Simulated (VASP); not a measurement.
Set up this calculation in VASP 6.6.1, as the native input.

* Task: single point
* Functional: PBE
* Potentials or basis: VASP PAW PBE potentials, release 64 (Ti_sv, O)
* Cutoff: 520 eV
* k mesh: 10 × 10 × 10
* Occupations: gaussian, width 0.01 eV
* Spin: no spin polarisation
* Dipole correction: no
* Further INCAR settings: ALGO = Normal; EDIFF = 1e-06; NBANDS = 33

The structure of TiO2 lies in POSCAR:

```
TiO2
1.0
   -1.8996082674      1.8996082674      4.8485069703
    1.8996082674     -1.8996082674      4.8485069703
    1.8996082674      1.8996082674     -4.8485069703
Ti O
2 4
Direct
    0.0000000000      0.0000000000      0.0000000000
    0.7500000000      0.2500000000      0.5000000000
    0.2064947456      0.2064947456      0.0000000000
    0.9564947456      0.4564947456      0.5000000000
    0.5435052544      0.0435052544      0.5000000000
    0.7935052544      0.7935052544      0.0000000000
```

One way to write it, as run:

INCAR

```
SYSTEM = TiO2
ALGO = Normal
EDIFF = 1E-6
ENCUT = 520
GGA = PE
ISIF = 2
ISMEAR = 0
LASPH = .TRUE.
LCHARG = .FALSE.
LREAL = .FALSE.
LWAVE = .FALSE.
NBANDS = 33
NELM = 100
PREC = Accurate
SIGMA = 0.01
```

KPOINTS

```
k-points
0
G
  10 10 10
  0 0 0
```

Potentials or basis: VASP PAW PBE potentials, release 64 (Ti_sv, O).

Run with:

```bash
$ cat potpaw_PBE.64/Ti_sv/POTCAR potpaw_PBE.64/O/POTCAR > POTCAR
$ mpirun -np 1 vasp_std > vasp.out
```

Results of the run:

| Property | Result |
| --- | --- |
| Pressure | 0.7 GPa |
| Largest force | 0.019 eV/Å |
| Band gap on the k mesh | 2.11 eV (least direct gap 2.41 eV) |

It took 10 min on 1 thread of Intel(R) Xeon(R) Platinum 8259CL CPU @ 2.50GHz (Skylake/Cascade Lake), with other jobs on the host, peak memory 0.37 GiB.
